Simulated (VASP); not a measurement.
# Ga2O3 (R-3) in VASP: single point with PBE

Aim: the single point of Ga2O3 with PBE.

Program: VASP 6.6.1. These are calculated values, not measurements. Logs are shortened: lines on timing, memory, paths and dates and some standing lists are left out, and cuts for length are marked.

### 1 The cell of the first run

Symmetry: R-3, No. 148, trigonal system. The conventional cell has a = 5.057 Å, b = 5.057 Å, c = 13.623 Å, α = 90.00°, β = 90.00°, γ = 120.00°. Within 2.6 Å of Ga (site symmetry 3) lie 6 O at 1.97 to 2.07 Å. Within 2.6 Å of Ga (site symmetry 3) lie 6 O at 1.94 to 2.14 Å. O (site symmetry 1) has 4 Ga at 1.94 to 2.14 Å and 8 O at 2.66 to 2.88 Å within 2.9 Å.

### 2 Single point, PBE (atoms displaced along a vibrational mode)

INCAR

```
SYSTEM = Ga2O3
PREC = Accurate
ENCUT = 600
EDIFF = 1E-6
ISMEAR = 0
SIGMA = 0.05
LREAL = .FALSE.
LASPH = .TRUE.
NELM = 120
ALGO = Normal
ISIF = 2
LWAVE = .FALSE.
LCHARG = .FALSE.
GGA = PE
NBANDS = 55
GGA_COMPAT = .FALSE.
```

KPOINTS

```
regular mesh
0
G
  6 6 6
  0 0 0
```

POSCAR

```
Ga2O3
1.0
    2.5287245560      1.4599598031      4.5410352138
   -2.5287245560      1.4599598031      4.5410352138
    0.0000000000     -2.9199196063      4.5410352138
Ga O
4 6
Direct
    0.3521985188      0.3521985188      0.3521985188
    0.1404610110      0.1404610110      0.1404610110
    0.6478014812      0.6478014812      0.6478014812
    0.8595389890      0.8595389890      0.8595389890
    0.5522146491      0.9458679827      0.2519781339
    0.2519781339      0.5522146491      0.9458679827
    0.9458679827      0.2519781339      0.5522146491
    0.4477853509      0.0541320173      0.7480218661
    0.7480218661      0.4477853509      0.0541320173
    0.0541320173      0.7480218661      0.4477853509
```

Potentials or basis: VASP PAW PBE potentials, release 64 (Ga_d, O).

Launch:

```
cat potpaw_PBE.64/Ga_d/POTCAR potpaw_PBE.64/O/POTCAR > POTCAR
mpirun -np 1 vasp_std > vasp.out
```

OUTCAR:

```text
SYSTEM = Ga2O3
   PREC = Accurate
   ENCUT = 600
   EDIFF = 1E-6
   ISMEAR = 0
   LREAL = .FALSE.
   LASPH = .TRUE.
   NELM = 120
   ISIF = 2
   GGA = PE

 ion  position               nearest neighbor table
   1  0.352  0.352  0.352-  10 1.97   9 1.97   8 1.97   5 2.07   7 2.07   6 2.07   2 2.88
   2  0.140  0.140  0.140-   9 1.94  10 1.94   8 1.94   5 2.14   6 2.14   7 2.14   1 2.88
   3  0.648  0.648  0.648-   7 1.97   6 1.97   5 1.97   8 2.07  10 2.07   9 2.07   4 2.88
   4  0.860  0.860  0.860-   6 1.94   7 1.94   5 1.94   8 2.14   9 2.14  10 2.14   3 2.88
   5  0.552  0.946  0.252-   4 1.94   3 1.97   1 2.07   2 2.14
   6  0.252  0.552  0.946-   4 1.94   3 1.97   1 2.07   2 2.14
   7  0.946  0.252  0.552-   4 1.94   3 1.97   1 2.07   2 2.14
   8  0.448  0.054  0.748-   2 1.94   1 1.97   3 2.07   4 2.14
   9  0.748  0.448  0.054-   2 1.94   1 1.97   3 2.07   4 2.14
  10  0.054  0.748  0.448-   2 1.94   1 1.97   3 2.07   4 2.14

  LATTYP: Found a trigonal (rhomboedric) cell.
 ALAT       =     5.3987898014
 COS(alpha) =     0.5612266821

  Lattice vectors:

 A1 = (   2.5287245560,   1.4599598031,   4.5410352138)
 A2 = (  -2.5287245560,   1.4599598031,   4.5410352138)
 A3 = (   0.0000000000,  -2.9199196063,   4.5410352138)

Analysis of symmetry for initial positions (statically):
=====================================================================
 Subroutine PRICEL returns:
 Original cell was already a primitive cell.

 Routine SETGRP: Setting up the symmetry group for a
 trigonal (rhombohedral) supercell.

 Subroutine GETGRP returns: Found  6 space group operations
 (whereof  6 operations were pure point group operations)
 out of a pool of 12 trial point group operations.

The static configuration has the point symmetry S_6 .

Analysis of symmetry for dynamics (positions and initial velocities):
=====================================================================
 Subroutine PRICEL returns:
 Original cell was already a primitive cell.

 Routine SETGRP: Setting up the symmetry group for a
 trigonal (rhombohedral) supercell.

 Subroutine GETGRP returns: Found  6 space group operations
 (whereof  6 operations were pure point group operations)
 out of a pool of 12 trial point group operations.

The dynamic configuration has the point symmetry S_6 .

 Subroutine INISYM returns: Found  6 space group operations
 (whereof  6 operations are pure point group operations),
 and found     1 'primitive' translations

----------------------------------------------------------------------------------------

                                     Primitive cell

  volume of cell :     100.5885

  direct lattice vectors                    reciprocal lattice vectors
     2.528724556  1.459959803  4.541035214     0.197728139  0.114158394  0.073404701
    -2.528724556  1.459959803  4.541035214    -0.197728139  0.114158394  0.073404701
     0.000000000 -2.919919606  4.541035214     0.000000000 -0.228316788  0.073404701

  length of vectors
     5.398789801  5.398789801  5.398789801     0.239826617  0.239826617  0.239826617

  position of ions in fractional coordinates (direct lattice)
     0.352198519  0.352198519  0.352198519
     0.140461011  0.140461011  0.140461011
     0.647801481  0.647801481  0.647801481
     0.859538989  0.859538989  0.859538989
     0.552214649  0.945867983  0.251978134
     0.251978134  0.552214649  0.945867983
     0.945867983  0.251978134  0.552214649
     0.447785351  0.054132017  0.748021866
     0.748021866  0.447785351  0.054132017
     0.054132017  0.748021866  0.447785351

  ion indices of the primitive-cell ions
   primitive index   ion index
                 1           1
                 2           2
                 3           3
                 4           4
                 5           5
                 6           6
                 7           7
                 8           8
                 9           9
                10          10

----------------------------------------------------------------------------------------

 KPOINTS: regular mesh

Automatic generation of k-mesh.
 Grid dimensions read from file:
 generate k-points for:    6    6    6

 Generating k-lattice:

  Cartesian coordinates                     Fractional coordinates (reciprocal lattice)
     0.032954690  0.019026399  0.012234117     0.166666667  0.000000000  0.000000000
    -0.032954690  0.019026399  0.012234117     0.000000000  0.166666667  0.000000000
     0.000000000 -0.038052798  0.012234117     0.000000000  0.000000000  0.166666667

  Length of vectors
     0.039971103  0.039971103  0.039971103

  Shift w.r.t. Gamma in fractional coordinates (k-lattice)
     0.000000000  0.000000000  0.000000000

 Subroutine IBZKPT returns following result:
 ===========================================

 Found     40 irreducible k-points:

 Following reciprocal coordinates:
            Coordinates               Weight
  0.000000  0.000000  0.000000      1.000000
  0.166667 -0.000000  0.000000      6.000000
  0.333333 -0.000000  0.000000      6.000000
  0.500000 -0.000000  0.000000      3.000000
  0.166667  0.166667  0.000000      6.000000
  0.333333  0.166667  0.000000      6.000000
[... 16 lines left out ...]
  0.333333  0.333333  0.166667      6.000000
  0.500000  0.333333  0.166667      6.000000
 [... further k-points ...]
   k-points           NKPTS =     40   k-points in BZ     NKDIM =     40   number of bands    NBANDS=     55
   number of dos      NEDOS =    301   number of ions     NIONS =     10
   total plane-waves  NPLWV = 110592
   dimension x,y,z NGX =    48 NGY =   48 NGZ =   48
   dimension x,y,z NGXF=    96 NGYF=   96 NGZF=   96
   ions per type =               4   6
   NGX,Y,Z   is equivalent  to a cutoff of  14.78, 14.78, 14.78 a.u.
   NGXF,Y,Z  is equivalent  to a cutoff of  29.56, 29.56, 29.56 a.u.
 SYSTEM =  Ga2O3
   PREC   = accura    normal or accurate (medium, high low for compatibility)
   ISTART =      0    job   : 0-new  1-cont  2-samecut
   ICHARG =      2    charge: 1-file 2-atom 10-const
   ISPIN  =      1    spin polarized calculation?
   LNONCOLLINEAR =      F non collinear calculations
   LSORBIT =      F    spin-orbit coupling
   LASPH  =      T    aspherical Exc in radial PAW
   ENCUT  =  600.0 eV  44.10 Ry    6.64 a.u.  10.78 10.78 10.78*2*pi/ulx,y,z
   NELM   =    120;   NELMIN=  2; NELMDL= -5     # of ELM steps
   EDIFF  = 0.1E-05   stopping-criterion for ELM
   LREAL  =      F    real-space projection
   EDIFFG = 0.1E-04   stopping-criterion for IOM
   NSW    =      0    number of steps for IOM
   IBRION =     -1    ionic relax: 0-MD 1-quasi-New 2-CG
   NFREE  =      0    steps in history (QN), initial steepest desc. (CG)
   ISIF   =      2    stress and relaxation
   ISYM   =      2    0-nonsym 1-usesym 2-fastsym
   POTIM  = 0.5000    time-step for ionic-motion
   TEBEG  =    0.0;   TEEND  =   0.0 temperature during run
   PSTRESS=    0.0 pullay stress
   NELECT =      88.0000    total number of electrons
   NUPDOWN=      -1.0000    fix difference up-down
   EMIN   =  10.00;   EMAX   =-10.00  energy-range for DOS
   EFERMI =   0.00;   METHOD = LEGACY
   ISMEAR =     0;   SIGMA  =   0.05  broadening in eV -4-tet -1-fermi 0-gaus
   EFERMI_NEDOS =   21; number of points for ismear=-14 and -15
   IALGO  =     38    algorithm
   IMIX   =      4    mixing-type and parameters
     AMIX     =   0.40;   BMIX     =  1.00
     AMIX_MAG =   1.60;   BMIX_MAG =  1.00
  volume/ion in A,a.u.               =      10.06        67.88
  Fermi-wavevector in a.u.,A,eV,Ry     =   1.565740  2.958819 33.355234  2.451541
  Thomas-Fermi vector in A             =   2.668171
   LORBIT       =      0    0 simple, 1 ext, 2 COOP (PROOUT), +10 PAW based schemes
   GGA     = PE    functional components
   LHFCALC =     F    Hartree Fock is set to
   AEXX    =    0.0000 exact exchange contribution
   IVDW    =     0    specifies the selected vdW correction
   LEPSILON=     F    determine dielectric tensor
   LRPA    =     F    only Hartree local field effects (RPA)
 non-spin polarized calculation
 Gauss-broadening in eV      SIGMA  =   0.05
  energy-cutoff  :      600.00
  volume of cell :      100.59
 maximum number of plane-waves:      3378
 NGX is ok and might be reduce to    48

 number of electron      88.0000009 magnetization

 Free energy of the ion-electron system (eV)
  ---------------------------------------------------
  ext. energy  EPLUGINS =         0.00000000
  ---------------------------------------------------
  free energy    TOTEN  =       -59.38106094 eV

  energy without entropy =      -59.38106094  energy(sigma->0) =      -59.38106094

 E-fermi :   4.3252     XC(G=0): -11.9625

 val. band max:        4.1035201188   @ k =  -0.1667   0.1667   0.0000
 cond. band min:       6.4945129251   @ k =   0.0000   0.0000   0.0000
 fundamental gap:      2.3909928063
 Fermi energy:         4.3252472651

 k-point     1 :       0.0000    0.0000    0.0000
  band No.  band energies     occupation
      1     -14.5819      2.00000
      2     -12.7239      2.00000
      3     -12.7239      2.00000
      4     -12.7007      2.00000
      5     -12.6822      2.00000
      6     -12.6822      2.00000
[... 47 lines left out ...]
     54      15.0014      0.00000
     55      16.1712      0.00000

 k-point     2 :       0.1667   -0.0000    0.0000
  band No.  band energies     occupation
      1     -14.4640      2.00000
      2     -12.8465      2.00000
      3     -12.7381      2.00000
      4     -12.7296      2.00000
      5     -12.6915      2.00000
      6     -12.6706      2.00000
[... 47 lines left out ...]
     54      15.5310      0.00000
     55      16.0344      0.00000
[... 1216 lines left out ...]
     54      15.9208      0.00000
     55      16.2226      0.00000

 k-point    24 :       0.5000    0.3333    0.1667
  band No.  band energies     occupation
      1     -13.9402      2.00000
      2     -13.2383      2.00000
      3     -12.8733      2.00000
      4     -12.8419      2.00000
      5     -12.7281      2.00000
      6     -12.6738      2.00000
[... 47 lines left out ...]
     54      16.0255      0.00000
     55      16.1718      0.00000

 [... further k-points ...]

------------------------ aborting loop because EDIFF is reached ----------------------------------------

  FORCE on cell =-STRESS in cart. coord.  units (eV):
  Direction    XX          YY          ZZ          XY          YZ          ZX
  --------------------------------------------------------------------------------------
  -------------------------------------------------------------------------------------
  Total        0.5409067      0.5409067      0.4742023      0.0000003     -0.0000000      0.0000000
  in kB        8.6155776      8.6155776      7.5531079      0.0000042     -0.0000000      0.0000000
  external PRESSURE =       8.2614210 kB  Pullay stress =       0.0000000 kB

 VOLUME and BASIS-vectors are now :
 -----------------------------------------------------------------------------
  energy-cutoff  :      600.00
  volume of cell :      100.59
      direct lattice vectors                 reciprocal lattice vectors
     2.528724556  1.459959803  4.541035214     0.197728139  0.114158394  0.073404701
    -2.528724556  1.459959803  4.541035214    -0.197728139  0.114158394  0.073404701
     0.000000000 -2.919919606  4.541035214     0.000000000 -0.228316788  0.073404701

 POSITION                                       TOTAL-FORCE (eV/Angst)
 -----------------------------------------------------------------------------------
      0.00000     -0.00000      4.79804         0.000000     -0.000000      0.291541
      0.00000     -0.00000      1.91352         0.000000     -0.000000      0.246693
      0.00000     -0.00000      8.82507         0.000000      0.000000     -0.291541
      0.00000     -0.00000     11.70959         0.000000      0.000000     -0.246693
     -0.99544      1.45138      7.94709         0.014539      0.009641     -0.006257
     -0.75922     -1.58777      7.94709        -0.015619      0.007771     -0.006257
      1.75466      0.13638      7.94709         0.001080     -0.017411     -0.006257
      0.99544     -1.45138      5.67602        -0.014539     -0.009641      0.006257
      0.75922      1.58777      5.67602         0.015619     -0.007771      0.006257
     -1.75466     -0.13638      5.67602        -0.001080      0.017411      0.006257
 -----------------------------------------------------------------------------------
    total drift:                               -0.000000      0.000000      0.000000

  FREE ENERGIE OF THE ION-ELECTRON SYSTEM (eV)
  ---------------------------------------------------
  free  energy   TOTEN  =       -59.3810609374 eV

  energy  without entropy=      -59.3810609374  energy(sigma->0) =      -59.38106094
```

Run time: 9 min. Hardware: 1 thread of Oxide Virtual Turin-like, shared host; peak memory 0.39 GiB.

Results:

| Property | Result |
| --- | --- |
| Free energy | -59.3811 eV |
| Pressure | 0.8 GPa |
| Largest force | 0.292 eV/Å |
| Band gap on the k mesh | 2.39 eV (least direct gap 2.62 eV) |

Forces on the atoms (eV/Å):
```
Ga   0.000  0.000  0.292
Ga   0.000  0.000  0.247
Ga   0.000  0.000 -0.292
Ga   0.000  0.000 -0.247
O    0.015  0.010 -0.006
O   -0.016  0.008 -0.006
O    0.001 -0.017 -0.006
O   -0.015 -0.010  0.006
O    0.016 -0.008  0.006
O   -0.001  0.017  0.006
```

Caveat: the cell differs from its parent crystal (atoms displaced along a vibrational mode). A k mesh can miss the band edges.
